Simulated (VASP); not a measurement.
Set up this calculation in VASP 6.6.1, as the native input.

| Item | Value |
| --- | --- |
| Task | single point |
| Functional | PBE |
| Potentials or basis | VASP PAW PBE potentials, release 64 (Al, Pt) |
| Cutoff | 500 eV |
| k mesh | 10 × 10 × 10 |
| Occupations | gaussian, width 0.1 eV |
| Spin | no spin polarisation |
| Dipole correction | no |
| Further INCAR settings | ALGO = Normal; EDIFF = 1e-06; NBANDS = 15 |

The structure of Al2Pt lies in POSCAR:

```
Al2Pt
1.0
    0.0000000000      2.9731109863      2.9731109863
    2.9731109863      0.0000000000      2.9731109863
    2.9731109863      2.9731109863      0.0000000000
Al Pt
2 1
Direct
    0.2500000000      0.2500000000      0.2500000000
    0.7500000000      0.7500000000      0.7500000000
    0.0000000000      0.0000000000      0.0000000000
```

The cell was generated, and may not be a known phase.

The input as run:

INCAR

```
PREC = Accurate
ENCUT = 500
EDIFF = 1E-6
ISMEAR = 0
SIGMA = 0.1
LREAL = F
LASPH = T
NELM = 120
ALGO = Normal
ISIF = 2
LWAVE = F
LCHARG = F
GGA = PE
NBANDS = 15
GGA_COMPAT = F
```

KPOINTS

```
Automatic mesh
0
Gamma
  10 10 10
```

Potentials or basis: VASP PAW PBE potentials, release 64 (Al, Pt).

Command:

```console
$ cat potpaw_PBE.64/Al/POTCAR potpaw_PBE.64/Pt/POTCAR > POTCAR
$ mpirun -np 1 vasp_std > vasp.out
```

It gave:

| Item | Value |
| --- | --- |
| Pressure | -0.2 GPa |
| Band gap on the k mesh | zero (bands 8 and 9 overlap by 5.38 eV) |

Caveat: spin-orbit coupling is left out, which moves the levels of the heavy elements.

It took 15 s on 1 thread of AMD EPYC 9R45 96-Core Processor (Zen 5) (shared host), peak memory 0.16 GiB.
